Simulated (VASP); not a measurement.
The system is CoGe3.

```
CELL_PARAMETERS angstrom
3.99222 0.00000 0.00000
0.00000 3.99222 0.00000
0.00000 0.00000 7.98444
ATOMIC_POSITIONS crystal
Ge 0.00000 0.50000 0.25000
Ge 0.50000 0.00000 0.25000
Ge 0.50000 0.50000 0.00000
Ge 0.00000 0.50000 0.75000
Ge 0.50000 0.00000 0.75000
Ge 0.50000 0.50000 0.50000
Co 0.00000 0.00000 0.00000
Co 0.00000 0.00000 0.50000
```

- Program: VASP 6.6.1
- Task: relaxation of cell and atoms
- Functional: PBE
- Potentials or basis: VASP PAW PBE potentials, release 64 (Ge_d, Co)
- Cutoff: 600 eV
- k mesh: 10 × 10 × 5
- Occupations: gaussian, width 0.1 eV
- Spin: collinear spin, antiferromagnetic start
- Starting moments: [0.0, 0.0, 0.0, 0.0, 0.0, 0.0, 2.0, -2.0] μB

At the start: pressure 1.4 GPa; volume 15.91 Å³/atom.

How do energy, volume and symmetry change on relaxing?

Over 10 steps the energy falls by 3.5 meV/atom and the volume is 16.20 Å³/atom (+1.8 %); space group Pm-3m (No. 221, to 0.1 Å) before, P4/mmm (No. 123, to 0.1 Å); moment 0.00 μB per cell.

The path:
| step | energy change (eV) | largest force (eV/Å) | pressure (GPa) | volume (Å³) |
| --- | --- | --- | --- | --- |
| 1 | 0.0000 | 0.0000 | 1.39 | 127.25 |
| 2 | -0.0111 | 0.0000 | -0.04 | 129.81 |
| 3 | -0.0104 | 0.0000 | -0.46 | 130.22 |
| 4 | -0.0110 | 0.0000 | -0.38 | 129.90 |
| 5 | -0.0136 | 0.0000 | 0.11 | 129.18 |
| 6 | -0.0141 | 0.0000 | 0.42 | 128.72 |
| 7 | -0.0164 | 0.0000 | 0.35 | 128.81 |
| 8 | -0.0222 | 0.0000 | 0.27 | 129.06 |
| 9 | -0.0277 | 0.0000 | 0.05 | 129.50 |
| 10 | -0.0279 | 0.0000 | -0.04 | 129.58 |

Final structure:
```
Ge Co
1.0
     3.92550    0.00000    0.00000
     0.00000    3.92550    0.00000
     0.00000    0.00000    8.40921
Ge Co
6 2
Direct
  0.00000 0.50000 0.25000
  0.50000 0.00000 0.25000
  0.50000 0.50000 0.00000
  0.00000 0.50000 0.75000
  0.50000 0.00000 0.75000
  0.50000 0.50000 0.50000
  0.00000 0.00000 0.00000
  0.00000 0.00000 0.50000
```

Caveat: the antiferromagnetic order is the one typed at the start, and another may lie lower.

Cost: the PBE cell relaxation behind this (8 atoms in its input) needed 21 min on 4 MPI ranks of Intel Xeon 6975P-C (Granite Rapids). Launch command: `mpirun -np 4 vasp_std > vasp.out`. The host was shared, so the time is rough.
